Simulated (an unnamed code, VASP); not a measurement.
## P in VASP and in the unnamed code

INCAR

```
SYSTEM = P
PREC = Accurate
ENCUT = 520
EDIFF = 1E-6
ISMEAR = 0
SIGMA = 0.05
LREAL = .False.
LASPH = .True.
NELM = 60
ALGO = Normal
ISIF = 2
LWAVE = .False.
LCHARG = .False.
GGA = PS
NBANDS = 18
```

Contents of KPOINTS:

```
Automatic mesh
0
Gamma
  8 1 6
  0 0 0
```

The input POSCAR:

```
P
1.0
    3.1195413340      0.0000000000      0.0000000000
    0.0000000000     33.1141794405      0.0000000000
    0.0000000000      0.0000000000      4.7478868277
P
4
Direct
    0.0000000000      0.9702614300      0.5921507200
    0.0000000000      0.0297385700      0.4078492800
    0.5000000000      0.0297385700      0.0921507200
    0.5000000000      0.9702614300      0.9078492800
```

Input for the unnamed code:

```yaml
crystal:
  lattice:
    - [3.119541334, 0.0, 0.0]
    - [0.0, 33.1141794405, 0.0]
    - [0.0, 0.0, 4.7478868277]
  atoms:
    - { symbol: P, position: [0.0, 0.97026143, 0.59215072] }
    - { symbol: P, position: [0.0, 0.02973857, 0.40784928] }
    - { symbol: P, position: [0.5, 0.02973857, 0.09215072] }
    - { symbol: P, position: [0.5, 0.97026143, 0.90784928] }
basis:
  ecutwfc: 420
kpoints:
  mp_grid: { grid: [8, 1, 6] }
hamiltonian:
  xc: pbesol
scf:
  occupations: { method: gaussian, width: 0.05 }
output:
  forces: true
  stress: true
  eigenvalues: true
```

Change from the starting cell: strain -0.050 along x and y, +0.025 along z, atoms carried along.

Alike in both runs: task single point; functional PBEsol; k mesh 8 × 1 × 6; occupations gaussian, width 0.05 eV; no spin polarisation.

```csv
,VASP,unnamed code
version,VASP 6.6.1,unnamed code
potentials or method,"VASP PAW PBE potentials, release 64 (P)","scalar-relativistic, plane waves, PAW"
plane-wave cutoff (eV),520,420
valence electrons in the cell,20,20
```

The unnamed code gave:

| Quantity | Value |
| --- | --- |
| gap on the k mesh at the Fermi level (eV) | 1.00 |
| least direct gap on the mesh (eV) | 1.23 |
| rms of the force components (eV/Å) | 0.579 |

**Question.** What did VASP give for the same quantities?

**Answer.** gap on the k mesh at the Fermi level (eV): 1.04; least direct gap on the mesh (eV): 1.26; rms of the force components (eV/Å): 0.567.

VASP's potentials were made for PBE, not for PBEsol. Atom by atom the forces differ by 0.014 eV/Å (rms over components). With one functional, cell and mesh, what is left measures potentials, basis and numerics.

Run times:

- unnamed code: 11 s of wall time on 1 thread of an Intel Xeon at 2.7 GHz, started by `dft run input.yaml --threads 1 --pin off --max-ram 2560MiB --backend cpu --events-out ev --progress --plain --runs-dir out`.

Each time is that of a single run on a host shared with other jobs, which can slow it. A time includes anything else that the run computed. The unnamed code was a development build.
